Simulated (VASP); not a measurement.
Write the native input for VASP 6.6.1 that does the following.

| Item | Value |
| --- | --- |
| Task | relaxation of cell and atoms |
| Functional | r2SCAN |
| Potentials or basis | VASP PAW PBE potentials, release 64 (Ta_pv, Si) |
| Cutoff | 600 eV |
| k mesh | 7 × 7 × 4 |
| Occupations | fermi-dirac, width 0.05 eV |
| Spin | no spin polarisation |
| Dipole correction | no |
| Further INCAR settings | ALGO = Normal; EDIFF = 1e-06; IBRION = 2; EDIFFG = -0.01; NSW = 60; ISIF = 3 |

The system is TaSi2.

```xyz
9
Lattice="4.7800 0.0000 0.0000 -2.3900 4.1396 0.0000 0.0000 0.0000 6.5640" Properties=species:S:1:pos:R:3 pbc="T T T"
Ta   -1.1950    2.0698    1.0940
Ta    1.1950    2.0698    5.4700
Ta    2.3900    0.0000    3.2820
Si    1.1949    0.6899    1.0940
Si   -1.1951    3.4497    5.4700
Si    2.3900    2.7599    3.2820
Si    1.1951    3.4497    1.0940
Si    3.5851    0.6899    5.4700
Si    0.0000    1.3797    3.2820
```

One way to write it, as run:

POSCAR

```
TaSi2
1.0
    4.7800000000      0.0000000000      0.0000000000
   -2.3900000000      4.1396014301      0.0000000000
    0.0000000000      0.0000000000      6.5640000000
Ta Si
3 6
Direct
    0.0000000000      0.5000000000      0.1666666667
    0.5000000000      0.5000000000      0.8333333333
    0.5000000000      0.0000000000      0.5000000000
    0.3333000000      0.1666500000      0.1666666667
    0.1666500000      0.8333500000      0.8333333333
    0.8333500000      0.6667000000      0.5000000000
    0.6667000000      0.8333500000      0.1666666667
    0.8333500000      0.1666500000      0.8333333333
    0.1666500000      0.3333000000      0.5000000000
```

INCAR.step1

```
PREC = Accurate
ENCUT = 600
ISMEAR = -1
SIGMA = 0.05
LREAL = F
LASPH = T
NELM = 80
GGA = PE
ALGO = Normal
EDIFF = 1E-4
LWAVE = T
LCHARG = F
```

INCAR.step2

```
PREC = Accurate
ENCUT = 600
EDIFF = 1E-6
ISMEAR = -1
SIGMA = 0.05
LREAL = F
LASPH = T
NELM = 80
ALGO = Normal
ISIF = 3
LWAVE = F
LCHARG = F
METAGGA = R2SCAN
LMIXTAU = T
IBRION = 2
NSW = 60
EDIFFG = -0.01
ISTART = 1
```

KPOINTS

```
Automatic mesh
0
Gamma
  7 7 4
```

Potentials or basis: VASP PAW PBE potentials, release 64 (Ta_pv, Si).

Command:

```console
$ cat potpaw_PBE.64/Ta_pv/POTCAR potpaw_PBE.64/Si/POTCAR > POTCAR
$ cp INCAR.step1 INCAR
$ mpirun -np 1 vasp_std > vasp.out
$ cp INCAR.step2 INCAR
$ mpirun -np 1 vasp_std > vasp.out
```

It gave:

* Relaxed volume: 14.42 Å³/atom
* Relaxed cell: a = 4.776 Å, b = 4.776 Å, c = 6.570 Å, α = 90.00°, β = 90.00°, γ = 120.00°
* Space group after relaxing (to 0.1 Å): P6_222 (No. 180)
* Energy gained by relaxing: 19.4 meV/atom
* Ionic steps: 7
* Pressure after relaxing: 0.0 GPa
* Band gap on the k mesh: zero (an odd number of electrons rules out a gap without spin polarisation)

Caveat: the PAW data sets were made with another functional, which shifts forces and pressure a little; spin-orbit coupling is left out, which moves the levels of the heavy elements; an odd number of electrons without spin polarisation forces a metal; a magnetic or distorted state may lie lower.

Run time: 39 min on 1 thread of Intel(R) Xeon(R) Platinum 8259CL CPU @ 2.50GHz (Skylake/Cascade Lake), on a shared host, peak memory 0.39 GiB.
